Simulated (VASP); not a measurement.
# MnO (Fm-3m) in VASP: single point with PBE

Aim: the single point of MnO with PBE.

All numbers are computed with VASP 6.6.1; they aren't measurements. Logs are shortened: lines on timing, memory, paths and dates and some standing lists are left out, and cuts for length are marked.

## (1) The cell of the first run

Symmetry: Fm-3m, No. 225, cubic system. The conventional cell has a = 4.047 Å, b = 4.047 Å, c = 4.047 Å, α = 90.00°, β = 90.00°, γ = 90.00°. Within 2.7 Å of Mn (site symmetry m-3m) lie 6 O at 2.02 Å. O (site symmetry m-3m) has 6 Mn at 2.02 Å within 2.7 Å.

## (2) Single point, PBE (8.28 Å³/atom)

The input, INCAR:

```
PREC = Accurate
ENCUT = 700
EDIFF = 1E-6
ISMEAR = 0
SIGMA = 0.05
LREAL = F
LASPH = T
NELM = 120
ALGO = Normal
ISIF = 2
LWAVE = F
LCHARG = F
GGA = PE
NBANDS = 18
GGA_COMPAT = F
```

The input, KPOINTS:

```
regular mesh
0
Gamma
  14 14 14
```

The input, POSCAR:

```
MnO
1.0
    0.0000000000      2.0233794126      2.0233794126
    2.0233794126      0.0000000000      2.0233794126
    2.0233794126      2.0233794126      0.0000000000
Mn O
1 1
Direct
    0.0000000000      0.0000000000      0.0000000000
    0.5000000000      0.5000000000      0.5000000000
```

Potentials or basis: VASP PAW PBE potentials, release 64 (Mn_sv, O).

Started as:

```sh
$ cat potpaw_PBE.64/Mn_sv/POTCAR potpaw_PBE.64/O/POTCAR > POTCAR
$ mpirun -np 1 vasp_std > vasp.out
```

OUTCAR:

```text
PREC = Accurate
   ENCUT = 700
   EDIFF = 1E-6
   ISMEAR = 0
   LREAL = F
   LASPH = T
   NELM = 120
   ISIF = 2
   GGA = PE

 ion  position               nearest neighbor table
   1  0.000  0.000  0.000-   2 2.02   2 2.02   2 2.02   2 2.02   2 2.02   2 2.02
   2  0.500  0.500  0.500-   1 2.02   1 2.02   1 2.02   1 2.02   1 2.02   1 2.02

  LATTYP: Found a face centered cubic cell.
 ALAT       =     4.0467588252

  Lattice vectors:

 A1 = (   0.0000000000,   2.0233794126,   2.0233794126)
 A2 = (   2.0233794126,   0.0000000000,   2.0233794126)
 A3 = (   2.0233794126,   2.0233794126,   0.0000000000)

Analysis of symmetry for initial positions (statically):
=====================================================================
 Subroutine PRICEL returns:
 Original cell was already a primitive cell.

 Routine SETGRP: Setting up the symmetry group for a
 face centered cubic supercell.

 Subroutine GETGRP returns: Found 48 space group operations
 (whereof 48 operations were pure point group operations)
 out of a pool of 48 trial point group operations.

The static configuration has the point symmetry O_h .

Analysis of symmetry for dynamics (positions and initial velocities):
=====================================================================
 Subroutine PRICEL returns:
 Original cell was already a primitive cell.

 Routine SETGRP: Setting up the symmetry group for a
 face centered cubic supercell.

 Subroutine GETGRP returns: Found 48 space group operations
 (whereof 48 operations were pure point group operations)
 out of a pool of 48 trial point group operations.

The dynamic configuration has the point symmetry O_h .

 Subroutine INISYM returns: Found 48 space group operations
 (whereof 48 operations are pure point group operations),
 and found     1 'primitive' translations

----------------------------------------------------------------------------------------

                                     Primitive cell

  volume of cell :      16.5677

  direct lattice vectors                    reciprocal lattice vectors
     0.000000000  2.023379413  2.023379413    -0.247111341  0.247111341  0.247111341
     2.023379413  0.000000000  2.023379413     0.247111341 -0.247111341  0.247111341
     2.023379413  2.023379413  0.000000000     0.247111341  0.247111341 -0.247111341

  length of vectors
     2.861490607  2.861490607  2.861490607     0.428009398  0.428009398  0.428009398

  position of ions in fractional coordinates (direct lattice)
     0.000000000  0.000000000  0.000000000
     0.500000000  0.500000000  0.500000000

  ion indices of the primitive-cell ions
   primitive index   ion index
                 1           1
                 2           2

----------------------------------------------------------------------------------------

 KPOINTS: regular mesh

Automatic generation of k-mesh.
 Grid dimensions read from file:
 generate k-points for:   14   14   14

 Generating k-lattice:

  Cartesian coordinates                     Fractional coordinates (reciprocal lattice)
    -0.017650810  0.017650810  0.017650810     0.071428571  0.000000000  0.000000000
     0.017650810 -0.017650810  0.017650810     0.000000000  0.071428571  0.000000000
     0.017650810  0.017650810 -0.017650810     0.000000000  0.000000000  0.071428571

  Length of vectors
     0.030572100  0.030572100  0.030572100

  Shift w.r.t. Gamma in fractional coordinates (k-lattice)
     0.000000000  0.000000000  0.000000000

 Subroutine IBZKPT returns following result:
 ===========================================

 Found    104 irreducible k-points:

 Following reciprocal coordinates:
            Coordinates               Weight
  0.000000  0.000000  0.000000      1.000000
  0.071429  0.000000  0.000000      8.000000
  0.142857  0.000000  0.000000      8.000000
  0.214286  0.000000  0.000000      8.000000
  0.285714  0.000000  0.000000      8.000000
  0.357143  0.000000  0.000000      8.000000
[... 16 lines left out ...]
  0.214286  0.142857  0.000000     24.000000
  0.285714  0.142857  0.000000     24.000000
 [... further k-points ...]
   k-points           NKPTS =    104   k-points in BZ     NKDIM =    104   number of bands    NBANDS=     18
   number of dos      NEDOS =    301   number of ions     NIONS =      2
   total plane-waves  NPLWV =  21952
   dimension x,y,z NGX =    28 NGY =   28 NGZ =   28
   dimension x,y,z NGXF=    56 NGYF=   56 NGZF=   56
   ions per type =               1   1
   NGX,Y,Z   is equivalent  to a cutoff of  16.27, 16.27, 16.27 a.u.
   NGXF,Y,Z  is equivalent  to a cutoff of  32.53, 32.53, 32.53 a.u.
 SYSTEM =  unknown system
   PREC   = accura    normal or accurate (medium, high low for compatibility)
   ISTART =      0    job   : 0-new  1-cont  2-samecut
   ICHARG =      2    charge: 1-file 2-atom 10-const
   ISPIN  =      1    spin polarized calculation?
   LNONCOLLINEAR =      F non collinear calculations
   LSORBIT =      F    spin-orbit coupling
   LASPH  =      T    aspherical Exc in radial PAW
   ENCUT  =  700.0 eV  51.45 Ry    7.17 a.u.   6.17  6.17  6.17*2*pi/ulx,y,z
   NELM   =    120;   NELMIN=  2; NELMDL= -5     # of ELM steps
   EDIFF  = 0.1E-05   stopping-criterion for ELM
   LREAL  =      F    real-space projection
   EDIFFG = 0.1E-04   stopping-criterion for IOM
   NSW    =      0    number of steps for IOM
   IBRION =     -1    ionic relax: 0-MD 1-quasi-New 2-CG
   NFREE  =      0    steps in history (QN), initial steepest desc. (CG)
   ISIF   =      2    stress and relaxation
   ISYM   =      2    0-nonsym 1-usesym 2-fastsym
   POTIM  = 0.5000    time-step for ionic-motion
   TEBEG  =    0.0;   TEEND  =   0.0 temperature during run
   PSTRESS=    0.0 pullay stress
   NELECT =      21.0000    total number of electrons
   NUPDOWN=      -1.0000    fix difference up-down
   EMIN   =  10.00;   EMAX   =-10.00  energy-range for DOS
   EFERMI =   0.00;   METHOD = LEGACY
   ISMEAR =     0;   SIGMA  =   0.05  broadening in eV -4-tet -1-fermi 0-gaus
   EFERMI_NEDOS =   21; number of points for ismear=-14 and -15
   IALGO  =     38    algorithm
   IMIX   =      4    mixing-type and parameters
     AMIX     =   0.40;   BMIX     =  1.00
     AMIX_MAG =   1.60;   BMIX_MAG =  1.00
  volume/ion in A,a.u.               =       8.28        55.90
  Fermi-wavevector in a.u.,A,eV,Ry     =   1.771715  3.348056 42.708349  3.138975
  Thomas-Fermi vector in A             =   2.838251
   LORBIT       =      0    0 simple, 1 ext, 2 COOP (PROOUT), +10 PAW based schemes
   GGA     = PE    functional components
   LHFCALC =     F    Hartree Fock is set to
   AEXX    =    0.0000 exact exchange contribution
   IVDW    =     0    specifies the selected vdW correction
   LEPSILON=     F    determine dielectric tensor
   LRPA    =     F    only Hartree local field effects (RPA)
 non-spin polarized calculation
 Gauss-broadening in eV      SIGMA  =   0.05
  energy-cutoff  :      700.00
  volume of cell :       16.57
 maximum number of plane-waves:       725
 NGX is ok and might be reduce to    28
   NGX = 13   NGY = 13   NGZ = 13

 number of electron      21.0000009 magnetization

 Free energy of the ion-electron system (eV)
  ---------------------------------------------------
  ext. energy  EPLUGINS =         0.00000000
  ---------------------------------------------------
  free energy    TOTEN  =       -14.92926930 eV

  energy without entropy =      -14.92259519  energy(sigma->0) =      -14.92593225

 E-fermi :  13.2594     XC(G=0): -13.7543

 val. band max:       13.2576368890   @ k =   0.4286   0.1429   0.0000
 cond. band min:      13.2680395494   @ k =  -0.4286   0.1429   0.0714
 fundamental gap:      0.0104026604
 Fermi energy:        13.2593780807

 k-point     1 :       0.0000    0.0000    0.0000
  band No.  band energies     occupation
      1     -66.3134      2.00000
      2     -35.0291      2.00000
      3     -35.0291      2.00000
      4     -35.0291      2.00000
      5      -9.4255      2.00000
      6       8.2638      2.00000
[... 10 lines left out ...]
     17      33.0666      0.00000
     18      33.0666      0.00000

 k-point     2 :       0.0714    0.0000    0.0000
  band No.  band energies     occupation
      1     -66.3120      2.00000
      2     -35.0405      2.00000
      3     -35.0303      2.00000
      4     -35.0302      2.00000
      5      -9.3552      2.00000
      6       7.8610      2.00000
[... 10 lines left out ...]
     17      32.9523      0.00000
     18      33.2074      0.00000

 k-point     3 :       0.1429    0.0000    0.0000
  band No.  band energies     occupation
      1     -66.3079      2.00000
      2     -35.0728      2.00000
      3     -35.0336      2.00000
      4     -35.0336      2.00000
      5      -9.1536      2.00000
      6       6.9152      2.00000
[... 10 lines left out ...]
     17      32.4798      0.00000
     18      33.6863      0.00000

 k-point     4 :       0.2143    0.0000    0.0000
  band No.  band energies     occupation
      1     -66.3021      2.00000
      2     -35.1191      2.00000
      3     -35.0385      2.00000
      4     -35.0385      2.00000
      5      -8.8483      2.00000
      6       5.7921      2.00000
[... 375 lines left out ...]
      4     -35.0438      2.00000
      5      -9.0830      2.00000
      6       6.3051      2.00000
[... 10 lines left out ...]
     17      31.7575      0.00000
     18      33.3292      0.00000

 k-point    23 :       0.2143    0.1429    0.0000
  band No.  band energies     occupation
      1     -66.3018      2.00000
      2     -35.0992      2.00000
      3     -35.0509      2.00000
      4     -35.0484      2.00000
      5      -8.8794      2.00000
      6       5.6570      2.00000
[... 10 lines left out ...]
     17      31.2482      0.00000
     18      32.5639      0.00000

 k-point    24 :       0.2857    0.1429    0.0000
  band No.  band energies     occupation
      1     -66.2961      2.00000
      2     -35.1408      2.00000
      3     -35.0575      2.00000
      4     -35.0537      2.00000
      5      -8.5997      2.00000
      6       4.9915      2.00000
[... 10 lines left out ...]
     17      30.5812      0.00000
     18      33.1617      0.00000

 [... further k-points ...]

------------------------ aborting loop because EDIFF is reached ----------------------------------------

  FORCE on cell =-STRESS in cart. coord.  units (eV):
  Direction    XX          YY          ZZ          XY          YZ          ZX
  --------------------------------------------------------------------------------------
  -------------------------------------------------------------------------------------
  Total        1.0430225      1.0430225      1.0430225     -0.0000000      0.0000000     -0.0000000
  in kB      100.8654113    100.8654113    100.8654113     -0.0000000      0.0000000     -0.0000000
  external PRESSURE =     100.8654113 kB  Pullay stress =       0.0000000 kB

 VOLUME and BASIS-vectors are now :
 -----------------------------------------------------------------------------
  energy-cutoff  :      700.00
  volume of cell :       16.57
      direct lattice vectors                 reciprocal lattice vectors
     0.000000000  2.023379413  2.023379413    -0.247111341  0.247111341  0.247111341
     2.023379413  0.000000000  2.023379413     0.247111341 -0.247111341  0.247111341
     2.023379413  2.023379413  0.000000000     0.247111341  0.247111341 -0.247111341

 POSITION                                       TOTAL-FORCE (eV/Angst)
 -----------------------------------------------------------------------------------
      0.00000      0.00000      0.00000        -0.000000      0.000000      0.000000
      2.02338      2.02338      2.02338         0.000000     -0.000000     -0.000000
 -----------------------------------------------------------------------------------
    total drift:                                0.000000      0.000000      0.000000

  FREE ENERGIE OF THE ION-ELECTRON SYSTEM (eV)
  ---------------------------------------------------
  free  energy   TOTEN  =       -14.9292693046 eV

  energy  without entropy=      -14.9225951906  energy(sigma->0) =      -14.92593225
```

It took 30 s on 1 thread of Intel Xeon 6975P-C (Granite Rapids), shared host; peak memory 0.18 GiB.

Results:

```yaml
Free_energy: -14.9293 eV
Pressure: 10.1 GPa
Band_gap_on_the_k_mesh: zero (an odd number of electrons rules out a gap without spin polarisation)
```

Caveat: the cell stands under pressure; an odd number of electrons without spin polarisation forces a metal; a magnetic or distorted state may lie lower; the run has no spin polarisation; semilocal functionals often make such compounds metallic where correlation or magnetic order opens a gap, which also shifts bond lengths.
